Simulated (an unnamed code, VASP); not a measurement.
# In3Sb in VASP and in the unnamed code

File INCAR:

```
SYSTEM = In3Sb
ALGO     = Fast           ! electronic algorithm
EDIFF    = 1E-7           ! SCF threshold, eV
ENCUT    = 520            ! plane-wave cutoff, eV
GGA      = PS             ! functional
ISIF     = 2              ! what is computed and relaxed
ISMEAR   = 1              ! smearing method
LASPH    = .TRUE.         ! aspherical terms in the spheres
LCHARG   = .TRUE.         ! write CHGCAR
LELF     = .TRUE.         ! ELF
LREAL    = .FALSE.        ! projectors in reciprocal space
LVHAR    = .TRUE.       
LWAVE    = .FALSE.        ! write WAVECAR
NBANDS   = 30             ! bands
NELM     = 100            ! most SCF steps
PREC     = Accurate       ! precision mode
SIGMA    = 0.01           ! smearing width, eV
```

File KPOINTS:

```
k-points
0
G
  10 10 10
  0 0 0
```

POSCAR

```
In3Sb
1.0
    4.8369620000      0.0000000000      0.0000000000
    0.0000000000      4.8369620000      0.0000000000
    0.0000000000      0.0000000000      4.8369620000
In Sb
3 1
Direct
    0.5000000000      0.5000000000      0.0000000000
    0.5000000000      0.0000000000      0.5000000000
    0.0000000000      0.5000000000      0.5000000000
    0.0000000000      0.0000000000      0.0000000000
```

Input for the unnamed code:

```yaml
crystal:
  lattice:
    - [4.836962, 0.0, 0.0]
    - [0.0, 4.836962, 0.0]
    - [0.0, 0.0, 4.836962]
  atoms:
    - { symbol: In, position: [0.5, 0.5, 0.0] }
    - { symbol: In, position: [0.5, 0.0, 0.5] }
    - { symbol: In, position: [0.0, 0.5, 0.5] }
    - { symbol: Sb, position: [0.0, 0.0, 0.0] }
basis:
  ecutwfc: 420
kpoints:
  mp_grid: { grid: [10, 10, 10] }
hamiltonian:
  xc: pbesol
scf:
  occupations: { method: methfessel_paxton, width: 0.01 }
output:
  forces: true
  stress: true
  eigenvalues: true
```

Alike in both runs: task single point; functional PBEsol; k mesh 10 × 10 × 10; occupations methfessel-paxton of order 1, width 0.01 eV; no spin polarisation.

```csv
,VASP,unnamed code
version,VASP 6.6.1,unnamed code
potentials or method,"VASP PAW PBE potentials, release 64 (In_d, Sb)","scalar-relativistic, plane waves, PAW"
plane-wave cutoff (eV),520,420
valence electrons in the cell,44,54
```

The unnamed code gave:

- gap on the k mesh at the Fermi level (eV): none
- pressure (GPa): -2.6

Which values does VASP return?

gap on the k mesh at the Fermi level (eV): none; pressure (GPa): -2.7.

VASP's potentials were made for PBE, not for PBEsol. A gap of «none» marks a metal or a gap that the smearing closes. The functional is the same, so the differences come from potentials, cutoffs and numerics. VASP's potentials hold 44 valence electrons a cell and the unnamed code's 54, so a difference there can come from the potentials and not from the codes.

Neither program's run includes spin-orbit coupling.

Cost of the runs:

|  | VASP | unnamed code |
| --- | --- | --- |
| wall time | not given | 11 s |
| run on | 1 core | 1 thread |
| processor | Intel Xeon 6975P-C (Granite Rapids) | Intel Xeon at 2.7 GHz |
| launch command | `mpirun -np 1 vasp_std > vasp.out` | `dft run input.yaml --threads 1 --pin off --max-ram 2560MiB --backend cpu --events-out ev --progress --plain --runs-dir out` |

Each run was timed once on a shared host, so it is rough. A time includes anything else that the run computed. The unnamed code was a development build.
